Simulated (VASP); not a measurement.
# Be2ZnO3 (Fmmm) in VASP: single point with PBE

Aim: the single point of Be2ZnO3 with PBE.

All numbers are computed with VASP 6.6.1; they aren't measurements. Logs are shortened: lines on timing, memory, paths and dates and some standing lists are left out, and cuts for length are marked.

**1. The cell of the first run**

Symmetry: Fmmm, No. 69, orthorhombic system. The conventional cell has a = 5.212 Å, b = 5.725 Å, c = 8.853 Å, α = 90.00°, β = 90.00°, γ = 90.00°. Be (site symmetry mm2) has 3 O at 1.48 to 1.51 Å within 2.0 Å. Within 3.4 Å of Zn (site symmetry mmm) lie 8 O at 2.57 to 2.86 Å and 10 Be at 2.92 to 3.24 Å. O (site symmetry mmm) has 2 Be at 1.51 Å within 2.0 Å. Within 2.0 Å of O (site symmetry 2/m) lie 2 Be at 1.48 Å.

The cell was generated, and may not be a known phase.

**2. Single point, PBE**

INCAR

```
PREC = Accurate ; ENCUT = 600
EDIFF = 1E-6 ; ISMEAR = 0
SIGMA = 0.15 ; LREAL = False
LASPH = True ; NELM = 120
ALGO = Normal ; ISIF = 2
LWAVE = False ; LCHARG = True
GGA = PE ; LELF = True
LVHAR = True ; NBANDS = 26
GGA_COMPAT = False
```

KPOINTS

```
regular mesh
0
Gamma
  4 4 4
```

POSCAR

```
Be2ZnO3
1.0
    0.0000000000      4.4266618645      2.8624316766
    2.6060436861      0.0000000000      2.8624316766
    2.6060436861      4.4266618645      0.0000000000
Be Zn O
2 1 3
Direct
    0.3295893532      0.6704106468      0.3295893532
    0.6704106468      0.3295893532      0.6704106468
    0.0000000000      0.0000000000      0.0000000000
    0.5000000000      0.5000000000      0.5000000000
    0.5000000000      0.5000000000      0.0000000000
    0.0000000000      0.0000000000      0.5000000000
```

Potentials or basis: VASP PAW PBE potentials, release 64 (Be, Zn, O).

Started as:

```bash
> cat potpaw_PBE.64/Be/POTCAR potpaw_PBE.64/Zn/POTCAR potpaw_PBE.64/O/POTCAR > POTCAR
> mpirun -np 1 vasp_std > vasp.out
```

OUTCAR:

```text
PREC = Accurate
   ENCUT = 600
   EDIFF = 1E-6
   ISMEAR = 0
   LREAL = False
   LASPH = True
   NELM = 120
   ISIF = 2
   GGA = PE

 ion  position               nearest neighbor table
   1  0.330  0.670  0.330-   5 1.48   6 1.48   4 1.51
   2  0.670  0.330  0.670-   5 1.48   6 1.48   4 1.51
   3  0.000  0.000  0.000-
   4  0.500  0.500  0.500-   1 1.51   2 1.51
   5  0.500  0.500  0.000-   1 1.48   2 1.48
   6  0.000  0.000  0.500-   1 1.48   2 1.48

  LATTYP: Found a face centered orthorhombic cell.
 ALAT       =     5.2120873722
 B/A-ratio  =     1.0983820770
 C/A-ratio  =     1.6986138368

  Lattice vectors:

 A1 = (   0.0000000000,   4.4266618645,  -2.8624316766)
 A2 = (   2.6060436861,   4.4266618645,   0.0000000000)
 A3 = (   2.6060436861,   0.0000000000,  -2.8624316766)

Analysis of symmetry for initial positions (statically):
=====================================================================
 Subroutine PRICEL returns:
 Original cell was already a primitive cell.

 Routine SETGRP: Setting up the symmetry group for a
 face centered orthorhombic supercell.

 Subroutine GETGRP returns: Found  8 space group operations
 (whereof  8 operations were pure point group operations)
 out of a pool of  8 trial point group operations.

The static configuration has the point symmetry D_2h.

Analysis of symmetry for dynamics (positions and initial velocities):
=====================================================================
 Subroutine PRICEL returns:
 Original cell was already a primitive cell.

 Routine SETGRP: Setting up the symmetry group for a
 face centered orthorhombic supercell.

 Subroutine GETGRP returns: Found  8 space group operations
 (whereof  8 operations were pure point group operations)
 out of a pool of  8 trial point group operations.

The dynamic configuration has the point symmetry D_2h.

 Subroutine INISYM returns: Found  8 space group operations
 (whereof  8 operations are pure point group operations),
 and found     1 'primitive' translations

----------------------------------------------------------------------------------------

                                     Primitive cell

[... 87 lines left out ...]
   LSORBIT =      F    spin-orbit coupling
   LASPH  =      T    aspherical Exc in radial PAW
   ENCUT  =  600.0 eV  44.10 Ry    6.64 a.u.  10.53  7.73 10.26*2*pi/ulx,y,z
   NELM   =    120;   NELMIN=  2; NELMDL= -5     # of ELM steps
   EDIFF  = 0.1E-05   stopping-criterion for ELM
   LREAL  =      F    real-space projection
   EDIFFG = 0.1E-04   stopping-criterion for IOM
   NSW    =      0    number of steps for IOM
   IBRION =     -1    ionic relax: 0-MD 1-quasi-New 2-CG
   NFREE  =      0    steps in history (QN), initial steepest desc. (CG)
   ISIF   =      2    stress and relaxation
   ISYM   =      2    0-nonsym 1-usesym 2-fastsym
   POTIM  = 0.5000    time-step for ionic-motion
   TEBEG  =    0.0;   TEEND  =   0.0 temperature during run
   PSTRESS=    0.0 pullay stress
   NELECT =      34.0000    total number of electrons
   NUPDOWN=      -1.0000    fix difference up-down
   EMIN   =  10.00;   EMAX   =-10.00  energy-range for DOS
   EFERMI =   0.00;   METHOD = LEGACY
   ISMEAR =     0;   SIGMA  =   0.15  broadening in eV -4-tet -1-fermi 0-gaus
   EFERMI_NEDOS =   21; number of points for ismear=-14 and -15
   IALGO  =     38    algorithm
   IMIX   =      4    mixing-type and parameters
     AMIX     =   0.40;   BMIX     =  1.00
     AMIX_MAG =   1.60;   BMIX_MAG =  1.00
  volume/ion in A,a.u.               =      11.01        74.28
  Fermi-wavevector in a.u.,A,eV,Ry     =   1.312079  2.479470 23.423138  1.721552
  Thomas-Fermi vector in A             =   2.442496
   LORBIT       =      0    0 simple, 1 ext, 2 COOP (PROOUT), +10 PAW based schemes
   GGA     = PE    functional components
   LHFCALC =     F    Hartree Fock is set to
   AEXX    =    0.0000 exact exchange contribution
   IVDW    =     0    specifies the selected vdW correction
   LEPSILON=     F    determine dielectric tensor
   LRPA    =     F    only Hartree local field effects (RPA)
 non-spin polarized calculation
 Gauss-broadening in eV      SIGMA  =   0.15
  energy-cutoff  :      600.00
  volume of cell :       66.04
 maximum number of plane-waves:      2226
   NGX = 21   NGY = 15   NGZ = 21

 number of electron      34.0000005 magnetization

 Free energy of the ion-electron system (eV)
  ---------------------------------------------------
  ext. energy  EPLUGINS =         0.00000000
  ---------------------------------------------------
  free energy    TOTEN  =       -33.56229016 eV

  energy without entropy =      -33.55577773  energy(sigma->0) =      -33.55903394

 E-fermi :   1.3946     XC(G=0):  -9.8447

 val. band max:        1.3701075089   @ k =   0.5000   0.5000   0.0000
 cond. band min:       1.6814052172   @ k =   0.2500   0.0000   0.2500
 fundamental gap:      0.3112977083
 Fermi energy:         1.3945994592

 k-point     1 :       0.0000    0.0000    0.0000
  band No.  band energies     occupation
      1     -16.7736      2.00000
      2     -15.7512      2.00000
      3     -15.3269      2.00000
      4      -5.2255      2.00000
      5      -5.1783      2.00000
      6      -5.1536      2.00000
[... 511 lines left out ...]
     25      15.6092      0.00000
     26      15.6850      0.00000

------------------------ aborting loop because EDIFF is reached ----------------------------------------

  FORCE on cell =-STRESS in cart. coord.  units (eV):
  Direction    XX          YY          ZZ          XY          YZ          ZX
  --------------------------------------------------------------------------------------
  -------------------------------------------------------------------------------------
  Total       -0.1241071      0.0268006     -0.1649871      0.0000000      0.0000000      0.0000000
  in kB       -3.0108149      0.6501782     -4.0025569      0.0000000      0.0000000      0.0000000
  external PRESSURE =      -2.1210645 kB  Pullay stress =       0.0000000 kB

 VOLUME and BASIS-vectors are now :
 -----------------------------------------------------------------------------
  energy-cutoff  :      600.00
  volume of cell :       66.04
      direct lattice vectors                 reciprocal lattice vectors
     0.000000000  4.426661864  2.862431677    -0.191861711  0.112951930  0.174676658
     2.606043686  0.000000000  2.862431677     0.191861711 -0.112951930  0.174676658
     2.606043686  4.426661864  0.000000000     0.191861711  0.112951930 -0.174676658

 POSITION                                       TOTAL-FORCE (eV/Angst)
 -----------------------------------------------------------------------------------
      2.60604      2.91796      2.86243        -0.000000     -0.005111     -0.000000
      2.60604      5.93536      2.86243        -0.000000      0.005111     -0.000000
      0.00000      0.00000      0.00000        -0.000000      0.000000     -0.000000
      2.60604      4.42666      2.86243         0.000000      0.000000     -0.000000
      1.30302      2.21333      2.86243        -0.000000      0.000000      0.000000
      1.30302      2.21333      0.00000        -0.000000      0.000000     -0.000000
 -----------------------------------------------------------------------------------
    total drift:                               -0.000000     -0.000000     -0.000000

  FREE ENERGIE OF THE ION-ELECTRON SYSTEM (eV)
  ---------------------------------------------------
  free  energy   TOTEN  =       -33.5622901588 eV

  energy  without entropy=      -33.5557777292  energy(sigma->0) =      -33.55903394
```

stdout:

```text
POSCAR found type information on POSCAR BeZnO
 POSCAR found :  3 types and       6 ions
 scaLAPACK will be used
 LDA part: xc-table for (Slater+PW92), standard interpolation
 POSCAR, INCAR and KPOINTS ok, starting setup
 FFT: planning ... GRIDC
 FFT: planning ... GRID_SOFT
 FFT: planning ... GRID
 WAVECAR not read
 entering main loop
```

Run time: 57 s. Hardware: 1 thread of Intel Xeon 8481C, shared host; peak memory 0.24 GiB.

What came out:

| Quantity | Value |
| --- | --- |
| Free energy | -33.5623 eV |
| Pressure | -0.2 GPa |
| Largest force | 0.005 eV/Å |
| Band gap on the k mesh | zero (bands 17 and 18 overlap by 0.28 eV) |

Forces in eV/Å, atoms in the order of the input:
```
Be   0.000 -0.005  0.000
Be   0.000  0.005  0.000
Zn   0.000  0.000  0.000
O    0.000  0.000  0.000
O    0.000  0.000  0.000
O    0.000  0.000  0.000
```

Caveat: the k points lie up to 0.44 Å⁻¹ apart; semilocal functionals underestimate gaps, and a narrow one can read as zero.

The gap in the log of VASP goes by the Fermi energy; the results here count the filled bands.